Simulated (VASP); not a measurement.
Cd2TeO, 4 atoms in the cell. The structure is tetragonal, space group P4/mmm (No. 123). Conventional cell: a = 3.969 Å, b = 3.969 Å, c = 5.609 Å, α = 90.00°, β = 90.00°, γ = 90.00°. Within 3.7 Å of Cd (site symmetry 4/mmm) lie 2 Te at 2.80 Å and 4 O at 2.81 Å. Cd (site symmetry 4/mmm) has 2 O at 2.80 Å and 4 Te at 2.81 Å within 3.7 Å. Within 3.7 Å of Te (site symmetry 4/mmm) lie 6 Cd at 2.80 to 2.81 Å. Within 3.7 Å of O (site symmetry 4/mmm) lie 6 Cd at 2.80 to 2.81 Å. The cell was generated, and may not be a known phase.

- Program: VASP 6.6.1
- Task: relaxation of cell and atoms
- Functional: PBE
- Potentials or basis: VASP PAW PBE potentials, release 64 (Cd, Te, O)
- Cutoff: 600 eV
- k mesh: 4 × 4 × 3
- Occupations: gaussian, width 0.15 eV
- Spin: no spin polarisation
- Dipole correction: no
- Further INCAR settings: ALGO = Normal; EDIFF = 1e-07; IBRION = 2; EDIFFG = -0.08; NSW = 36; ISIF = 3

Potentials or basis: VASP PAW PBE potentials, release 64 (Cd, Te, O).

Command:

```console
$ cat potpaw_PBE.64/Cd/POTCAR potpaw_PBE.64/Te/POTCAR potpaw_PBE.64/O/POTCAR > POTCAR
$ mpirun -np 1 vasp_std > vasp.out
```

Hardware: 1 thread of Intel(R) Xeon(R) Processor (Emerald Rapids) (shared host).

Question: How long does it take, and how much memory?

Answer: It took 52 s on 1 thread of Intel(R) Xeon(R) Processor (Emerald Rapids), with other jobs on the host, peak memory 0.24 GiB. Counts: scf iterations 34, k points 12, ion steps 3.
